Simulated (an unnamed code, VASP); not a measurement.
## Ge2Sb2Te5 in VASP and in the unnamed code

```
CELL_PARAMETERS angstrom
4.26855 0.00000 0.00000
-2.13428 3.69668 0.00000
0.00000 0.00000 17.57636
ATOMIC_POSITIONS crystal
Ge 0.33333 0.66667 0.90206
Ge 0.66667 0.33333 0.09794
Sb 0.00000 0.00000 0.69107
Sb 0.00000 0.00000 0.30893
Te 0.00000 0.00000 0.00000
Te 0.66667 0.33333 0.80652
Te 0.33333 0.66667 0.19348
Te 0.33333 0.66667 0.59427
Te 0.66667 0.33333 0.40573
```

Alike in both runs: functional r2SCAN; k mesh 12 × 12 × 4; occupations gaussian, width 0.01 eV; no spin polarisation.

The unnamed code relaxed the structure, and its values are those at the end. VASP's run is a single point on that final structure, the one shown.

|  | VASP | unnamed code |
| --- | --- | --- |
| version | VASP 6.6.1 | unnamed code |
| potentials or method | VASP PAW PBE potentials, release 64 (Ge_d, Sb, Te) | scalar-relativistic, plane waves, PAW |
| plane-wave cutoff (eV) | 520 | 600 |
| valence electrons in the cell | 68 | 138 |

The unnamed code gave:

| Item | Value |
| --- | --- |
| gap on the k mesh at the Fermi level (eV) | 0.54 |
| least direct gap on the mesh (eV) | 0.54 |
| pressure (GPa) | 0.0 |
| rms of the force components (eV/Å) | 0.001 |

Estimate VASP's values.

gap on the k mesh at the Fermi level (eV): 0.55; least direct gap on the mesh (eV): 0.55; pressure (GPa): 0.0; rms of the force components (eV/Å): 0.008.

VASP's potentials were made for PBE, not for r2SCAN. The functional is the same, so the differences come from potentials, cutoffs and numerics. VASP's potentials hold 68 valence electrons a cell and the unnamed code's 138, so a difference there can come from the potentials and not from the codes.

Neither program's run includes spin-orbit coupling.

How long it took:

- unnamed code: 146 s of wall time on 8 threads of an Intel Xeon 6975P-C (Granite Rapids), started by `dft run input.yaml --threads 8 --pin off --max-ram 24576MiB --backend cpu --events-out ev --progress --plain --runs-dir out`.

Each time is that of a single run on a shared host, so it is rough. The unnamed code's time covers its whole relaxation, of 8 steps. The unnamed code was a development build.
